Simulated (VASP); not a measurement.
# CdTe (Imm2) in VASP: notebook

CdTe is run at these levels: revPBE; tasks: single point.

Everything below comes from runs of VASP 6.6.1. Logs are shortened: lines on timing, memory, paths and dates and some standing lists are left out, and cuts for length are marked.

**1. The cell of the first run**

It takes space group Imm2 (No. 44, orthorhombic). Conventional cell: a = 4.533 Å, b = 4.533 Å, c = 6.410 Å, α = 90.00°, β = 90.00°, γ = 90.00°. Cd (site symmetry mm2) has 4 Te at 2.67 to 2.90 Å within 3.5 Å. Te (site symmetry mm2) has 4 Cd at 2.67 to 2.90 Å within 3.5 Å.

**2. Single point, revPBE**

The input, INCAR:

```
PREC = Accurate
ENCUT = 520
EDIFF = 1E-7
ISMEAR = 0
SIGMA = 0.01
LREAL = F
LASPH = T
NELM = 80
ALGO = Normal
ISIF = 2
LWAVE = F
LCHARG = F
GGA = RE
NBANDS = 16
```

The input, KPOINTS:

```
Automatic mesh
0
Gamma
  5 5 5
```

The input, POSCAR:

```
CdTe
1.0
    0.0000000000      3.2050000000      3.2050000000
    3.2050000000      0.0000000000      3.2050000000
    3.2050000000      3.2050000000      0.0000000000
Cd Te
1 1
Direct
    0.0312012480     -0.0312012480     -0.0312012480
    0.2500000000      0.2500000000      0.2500000000
```

Potentials or basis: VASP PAW PBE potentials, release 64 (Cd, Te).

Run with:

```
cat potpaw_PBE.64/Cd/POTCAR potpaw_PBE.64/Te/POTCAR > POTCAR
mpirun -np 1 vasp_std > vasp.out
```

OUTCAR:

```text
PREC = Accurate
   ENCUT = 520
   EDIFF = 1E-7
   ISMEAR = 0
   LREAL = F
   LASPH = T
   NELM = 80
   ISIF = 2
   GGA = RE

 ion  position               nearest neighbor table
   1  0.031  0.969  0.969-   2 2.67   2 2.67   2 2.90   2 2.90
   2  0.250  0.250  0.250-   1 2.67   1 2.67   1 2.90   1 2.90

  LATTYP: Found a face centered cubic cell.
 ALAT       =     6.4100000000

  Lattice vectors:

 A1 = (   0.0000000000,   3.2050000000,   3.2050000000)
 A2 = (   3.2050000000,   0.0000000000,   3.2050000000)
 A3 = (   3.2050000000,   3.2050000000,   0.0000000000)

Analysis of symmetry for initial positions (statically):
=====================================================================
 Subroutine PRICEL returns:
 Original cell was already a primitive cell.

 Routine SETGRP: Setting up the symmetry group for a
 face centered cubic supercell.

 Subroutine GETGRP returns: Found  4 space group operations
 (whereof  4 operations were pure point group operations)
 out of a pool of 48 trial point group operations.

The static configuration has the point symmetry C_2v.

Analysis of symmetry for dynamics (positions and initial velocities):
=====================================================================
 Subroutine PRICEL returns:
 Original cell was already a primitive cell.

 Routine SETGRP: Setting up the symmetry group for a
 face centered cubic supercell.

 Subroutine GETGRP returns: Found  4 space group operations
 (whereof  4 operations were pure point group operations)
 out of a pool of 48 trial point group operations.

The dynamic configuration has the point symmetry C_2v.

 Subroutine INISYM returns: Found  4 space group operations
 (whereof  4 operations are pure point group operations),
 and found     1 'primitive' translations

----------------------------------------------------------------------------------------

                                     Primitive cell

  volume of cell :      65.8437

  direct lattice vectors                    reciprocal lattice vectors
     0.000000000  3.205000000  3.205000000    -0.156006240  0.156006240  0.156006240
     3.205000000  0.000000000  3.205000000     0.156006240 -0.156006240  0.156006240
     3.205000000  3.205000000  0.000000000     0.156006240  0.156006240 -0.156006240

  length of vectors
     4.532554467  4.532554467  4.532554467     0.270210734  0.270210734  0.270210734

  position of ions in fractional coordinates (direct lattice)
     0.031201248  0.968798752  0.968798752
     0.250000000  0.250000000  0.250000000

  ion indices of the primitive-cell ions
   primitive index   ion index
                 1           1
                 2           2

----------------------------------------------------------------------------------------

 KPOINTS: Automatic mesh

Automatic generation of k-mesh.
 Grid dimensions read from file:
 generate k-points for:    5    5    5

 Generating k-lattice:

  Cartesian coordinates                     Fractional coordinates (reciprocal lattice)
    -0.031201248  0.031201248  0.031201248     0.200000000  0.000000000  0.000000000
     0.031201248 -0.031201248  0.031201248     0.000000000  0.200000000  0.000000000
     0.031201248  0.031201248 -0.031201248     0.000000000  0.000000000  0.200000000

  Length of vectors
     0.054042147  0.054042147  0.054042147

  Shift w.r.t. Gamma in fractional coordinates (k-lattice)
     0.000000000  0.000000000  0.000000000

 Subroutine IBZKPT returns following result:
 ===========================================

 Found     27 irreducible k-points:

 Following reciprocal coordinates:
            Coordinates               Weight
  0.000000  0.000000  0.000000      1.000000
  0.200000  0.000000  0.000000      4.000000
  0.000000  0.200000  0.000000      4.000000
  0.400000  0.000000  0.000000      4.000000
  0.000000  0.400000  0.000000      4.000000
  0.200000  0.200000  0.000000      4.000000
[... 16 lines left out ...]
  0.200000 -0.400000 -0.400000      2.000000
 -0.400000  0.400000  0.200000      4.000000
 [... further k-points ...]
   k-points           NKPTS =     27   k-points in BZ     NKDIM =     27   number of bands    NBANDS=     16
   number of dos      NEDOS =    301   number of ions     NIONS =      2
   total plane-waves  NPLWV =  46656
   dimension x,y,z NGX =    36 NGY =   36 NGZ =   36
   dimension x,y,z NGXF=    72 NGYF=   72 NGZF=   72
   ions per type =               1   1
   NGX,Y,Z   is equivalent  to a cutoff of  13.20, 13.20, 13.20 a.u.
   NGXF,Y,Z  is equivalent  to a cutoff of  26.41, 26.41, 26.41 a.u.
 SYSTEM =  unknown system
   PREC   = accura    normal or accurate (medium, high low for compatibility)
   ISTART =      0    job   : 0-new  1-cont  2-samecut
   ICHARG =      2    charge: 1-file 2-atom 10-const
   ISPIN  =      1    spin polarized calculation?
   LNONCOLLINEAR =      F non collinear calculations
   LSORBIT =      F    spin-orbit coupling
   LASPH  =      T    aspherical Exc in radial PAW
   ENCUT  =  520.0 eV  38.22 Ry    6.18 a.u.   8.43  8.43  8.43*2*pi/ulx,y,z
   NELM   =     80;   NELMIN=  2; NELMDL= -5     # of ELM steps
   EDIFF  = 0.1E-06   stopping-criterion for ELM
   LREAL  =      F    real-space projection
   EDIFFG = 0.1E-05   stopping-criterion for IOM
   NSW    =      0    number of steps for IOM
   IBRION =     -1    ionic relax: 0-MD 1-quasi-New 2-CG
   NFREE  =      0    steps in history (QN), initial steepest desc. (CG)
   ISIF   =      2    stress and relaxation
   ISYM   =      2    0-nonsym 1-usesym 2-fastsym
   POTIM  = 0.5000    time-step for ionic-motion
   TEBEG  =    0.0;   TEEND  =   0.0 temperature during run
   PSTRESS=    0.0 pullay stress
   NELECT =      18.0000    total number of electrons
   NUPDOWN=      -1.0000    fix difference up-down
   EMIN   =  10.00;   EMAX   =-10.00  energy-range for DOS
   EFERMI =   0.00;   METHOD = LEGACY
   ISMEAR =     0;   SIGMA  =   0.01  broadening in eV -4-tet -1-fermi 0-gaus
   EFERMI_NEDOS =   21; number of points for ismear=-14 and -15
   IALGO  =     38    algorithm
   IMIX   =      4    mixing-type and parameters
     AMIX     =   0.40;   BMIX     =  1.00
     AMIX_MAG =   1.60;   BMIX_MAG =  1.00
  volume/ion in A,a.u.               =      32.92       222.17
  Fermi-wavevector in a.u.,A,eV,Ry     =   1.062497  2.007828 15.359610  1.128899
  Thomas-Fermi vector in A             =   2.197950
   LORBIT       =      0    0 simple, 1 ext, 2 COOP (PROOUT), +10 PAW based schemes
   GGA     = RE    functional components
   LHFCALC =     F    Hartree Fock is set to
   AEXX    =    0.0000 exact exchange contribution
   IVDW    =     0    specifies the selected vdW correction
   LEPSILON=     F    determine dielectric tensor
   LRPA    =     F    only Hartree local field effects (RPA)
 non-spin polarized calculation
 Gauss-broadening in eV      SIGMA  =   0.01
  energy-cutoff  :      520.00
  volume of cell :       65.84
 maximum number of plane-waves:      1807
 NGX is ok and might be reduce to    36
   NGX = 17   NGY = 17   NGZ = 17

 number of electron      18.0000000 magnetization

 Free energy of the ion-electron system (eV)
  ---------------------------------------------------
  ext. energy  EPLUGINS =         0.00000000
  ---------------------------------------------------
  free energy    TOTEN  =        -3.99459336 eV

  energy without entropy =       -3.99459336  energy(sigma->0) =       -3.99459336

 E-fermi :   2.9323     XC(G=0):  -8.5714

 val. band max:        2.8453609029   @ k =   0.0000   0.0000   0.0000
 cond. band min:       3.7538675331   @ k =   0.0000   0.0000   0.0000
 fundamental gap:      0.9085066302
 Fermi energy:         2.9322658704

 k-point     1 :       0.0000    0.0000    0.0000
  band No.  band energies     occupation
      1      -8.6419      2.00000
      2      -5.8179      2.00000
      3      -5.7071      2.00000
      4      -5.6303      2.00000
      5      -5.4445      2.00000
      6      -5.4243      2.00000
[... 8 lines left out ...]
     15      12.0581      0.00000
     16      12.1619      0.00000

 k-point     2 :       0.2000    0.0000    0.0000
  band No.  band energies     occupation
      1      -8.5055      2.00000
      2      -5.7900      2.00000
      3      -5.6870      2.00000
      4      -5.5171      2.00000
      5      -5.4453      2.00000
      6      -5.4122      2.00000
[... 8 lines left out ...]
     15      11.2429      0.00000
     16      11.4090      0.00000

 k-point     3 :       0.0000    0.2000    0.0000
  band No.  band energies     occupation
      1      -8.4841      2.00000
      2      -5.7588      2.00000
      3      -5.6068      2.00000
      4      -5.5943      2.00000
      5      -5.4455      2.00000
      6      -5.4299      2.00000
[... 8 lines left out ...]
     15      11.1813      0.00000
     16      11.4415      0.00000

 k-point     4 :       0.4000    0.0000    0.0000
  band No.  band energies     occupation
      1      -8.2868      2.00000
      2      -5.7494      2.00000
      3      -5.6736      2.00000
      4      -5.4402      2.00000
      5      -5.4062      2.00000
      6      -5.1208      2.00000
[... 8 lines left out ...]
     15      12.2931      0.00000
     16      12.5290      0.00000

 k-point     5 :       0.0000    0.4000    0.0000
  band No.  band energies     occupation
      1      -8.2293      2.00000
      2      -5.6634      2.00000
      3      -5.5857      2.00000
      4      -5.4457      2.00000
      5      -5.4287      2.00000
      6      -5.1835      2.00000
[... 8 lines left out ...]
     15      12.1429      0.00000
     16      12.4077      0.00000

 k-point     6 :       0.2000    0.2000    0.0000
  band No.  band energies     occupation
      1      -8.4423      2.00000
      2      -5.7514      2.00000
      3      -5.6434      2.00000
      4      -5.5477      2.00000
      5      -5.4365      2.00000
      6      -5.4080      2.00000
[... 8 lines left out ...]
     15      12.4617      0.00000
     16      12.7296      0.00000

 k-point     7 :       0.0000    0.2000    0.2000
  band No.  band energies     occupation
      1      -8.4551      2.00000
      2      -5.7627      2.00000
      3      -5.5838      2.00000
      4      -5.5749      2.00000
      5      -5.4331      2.00000
      6      -5.4237      2.00000
[... 8 lines left out ...]
     15      12.5051      0.00000
     16      12.7446      0.00000

 k-point     8 :       0.4000    0.2000    0.0000
  band No.  band energies     occupation
      1      -8.2531      2.00000
      2      -5.7205      2.00000
      3      -5.6260      2.00000
      4      -5.4933      2.00000
      5      -5.4072      2.00000
      6      -5.1597      2.00000
[... 8 lines left out ...]
     15      13.0530      0.00000
     16      13.2902      0.00000

 k-point     9 :       0.0000    0.4000    0.2000
  band No.  band energies     occupation
      1      -8.2433      2.00000
      2      -5.6967      2.00000
      3      -5.5400      2.00000
      4      -5.4950      2.00000
      5      -5.4218      2.00000
      6      -5.1978      2.00000
[... 8 lines left out ...]
     15      13.1819      0.00000
     16      13.2349      0.00000
[... 172 lines left out ...]
 k-point    19 :       0.4000    0.4000    0.0000
  band No.  band energies     occupation
      1      -8.1263      2.00000
      2      -5.6131      2.00000
      3      -5.5529      2.00000
      4      -5.5401      2.00000
      5      -5.4025      2.00000
      6      -5.0325      2.00000
[... 8 lines left out ...]
     15      13.3753      0.00000
     16      15.2449      0.00000

 k-point    20 :       0.0000    0.4000    0.4000
  band No.  band energies     occupation
      1      -8.1650      2.00000
      2      -5.6643      2.00000
      3      -5.5359      2.00000
      4      -5.4750      2.00000
      5      -5.4147      2.00000
      6      -5.0206      2.00000
[... 8 lines left out ...]
     15      13.3700      0.00000
     16      15.3419      0.00000

 k-point    21 :      -0.4000    0.4000    0.0000
  band No.  band energies     occupation
      1      -8.0845      2.00000
      2      -5.6197      2.00000
      3      -5.5578      2.00000
      4      -5.5055      2.00000
      5      -5.4116      2.00000
      6      -4.8455      2.00000
[... 8 lines left out ...]
     15      12.9079      0.00000
     16      15.1195      0.00000

 k-point    22 :       0.0000   -0.4000    0.4000
  band No.  band energies     occupation
      1      -8.1058      2.00000
      2      -5.6420      2.00000
      3      -5.5181      2.00000
      4      -5.4774      2.00000
      5      -5.4241      2.00000
      6      -4.8241      2.00000
[... 8 lines left out ...]
     15      13.0202      0.00000
     16      15.0616      0.00000

 k-point    23 :       0.2000   -0.4000   -0.4000
  band No.  band energies     occupation
      1      -8.1264      2.00000
      2      -5.6626      2.00000
      3      -5.5722      2.00000
      4      -5.4518      2.00000
      5      -5.4229      2.00000
      6      -4.8323      2.00000
[... 8 lines left out ...]
     15      12.7293      0.00000
     16      15.2746      0.00000

 k-point    24 :      -0.4000    0.4000    0.2000
  band No.  band energies     occupation
      1      -8.1389      2.00000
      2      -5.6827      2.00000
      3      -5.5916      2.00000
      4      -5.4790      2.00000
      5      -5.4144      2.00000
      6      -4.8909      2.00000
[... 8 lines left out ...]
     15      13.0301      0.00000
     16      15.0147      0.00000

 [... further k-points ...]
[... 5 lines left out ...]
  --------------------------------------------------------------------------------------
  -------------------------------------------------------------------------------------
  Total        2.3931351      2.7653747      2.7653747      0.0000000     -1.6594687      0.0000000
  in kB       58.2322671     67.2899912     67.2899912      0.0000000    -40.3799283      0.0000000
  external PRESSURE =      64.2707498 kB  Pullay stress =       0.0000000 kB

 VOLUME and BASIS-vectors are now :
 -----------------------------------------------------------------------------
  energy-cutoff  :      520.00
  volume of cell :       65.84
      direct lattice vectors                 reciprocal lattice vectors
     0.000000000  3.205000000  3.205000000    -0.156006240  0.156006240  0.156006240
     3.205000000  0.000000000  3.205000000     0.156006240 -0.156006240  0.156006240
     3.205000000  3.205000000  0.000000000     0.156006240  0.156006240 -0.156006240

 POSITION                                       TOTAL-FORCE (eV/Angst)
 -----------------------------------------------------------------------------------
      6.21000      3.20500      3.20500         1.055264     -0.000000     -0.000000
      1.60250      1.60250      1.60250        -1.055264      0.000000      0.000000
 -----------------------------------------------------------------------------------
    total drift:                               -0.000302     -0.000000     -0.000000

  FREE ENERGIE OF THE ION-ELECTRON SYSTEM (eV)
  ---------------------------------------------------
  free  energy   TOTEN  =        -3.9945933556 eV

  energy  without entropy=       -3.9945933556  energy(sigma->0) =       -3.99459336
```

Run time: 61 s. Hardware: 1 thread of AMD EPYC 7R13, shared host; peak memory 0.18 GiB.

What came out:

| Quantity | Value |
| --- | --- |
| Free energy | -3.9946 eV |
| Pressure | 6.4 GPa |
| Largest force | 1.055 eV/Å |
| Band gap on the k mesh | 0.91 eV, direct |

Forces in eV/Å, atoms in the order of the input:
```
Cd   1.055  0.000  0.000
Te  -1.055  0.000  0.000
```

Levels at points of the mesh, in eV from the valence-band top:
| k point | band 6 | band 7 | band 8 | band 9 | band 10 | band 11 | band 12 | band 13 |
| --- | --- | --- | --- | --- | --- | --- | --- | --- |
| (0.00, 0.00, 0.00) | -8.27 | -0.30 | -0.07 | 0.00 | 0.91 | 4.46 | 4.50 | 4.72 |

Caveat: the PAW data sets were made with another functional, which shifts forces and pressure a little; spin-orbit coupling is left out, which moves the levels of the heavy elements.

**3. Single point, revPBE**

The input, INCAR:

```
PREC = Accurate ; ENCUT = 520
EDIFF = 1E-6 ; ISMEAR = 0
SIGMA = 0.01 ; LREAL = F
LASPH = T ; NELM = 80
ALGO = Normal ; ISIF = 2
LWAVE = F ; LCHARG = F
GGA = RE ; NBANDS = 16
```

The input, KPOINTS:

```
regular mesh
0
Gamma
  5 5 5
```

POSCAR, as its differences from that of step 2:

```diff
@@ -8,3 +8,3 @@
 Direct
-    0.0312012480     -0.0312012480     -0.0312012480
+   -0.0312012480      0.0312012480      0.0312012480
     0.2500000000      0.2500000000      0.2500000000
```

Potentials or basis: VASP PAW PBE potentials, release 64 (Cd, Te).

Run with:

```
cat potpaw_PBE.64/Cd/POTCAR potpaw_PBE.64/Te/POTCAR > POTCAR
mpirun -np 1 vasp_std > vasp.out
```

It took 50 s on 1 thread of AMD EPYC 7R13, shared host; peak memory 0.18 GiB.

The run converged. Its results:

| Item | Value |
| --- | --- |
| Free energy | -3.9946 eV |
| Pressure | 6.4 GPa |
| Largest force | 1.055 eV/Å |
| Band gap on the k mesh | 0.91 eV, direct |

Forces in eV/Å, atoms in the order of the input:
```
Cd  -1.055  0.000  0.000
Te   1.055  0.000  0.000
```

Stress tensor (GPa, compression positive):
```
5.83 0.00 0.00
0.00 6.74 4.04
0.00 4.04 6.74
```

Levels at points of the mesh, in eV from the valence-band top:
```
           k point  band 7  band 8  band 9  band 10  band 11  band 12
(0.00, 0.00, 0.00)   -0.30   -0.07    0.00     0.91     4.46     4.50
```

Caveat: the PAW data sets were made with another functional, which shifts forces and pressure a little; spin-orbit coupling is left out, which moves the levels of the heavy elements.
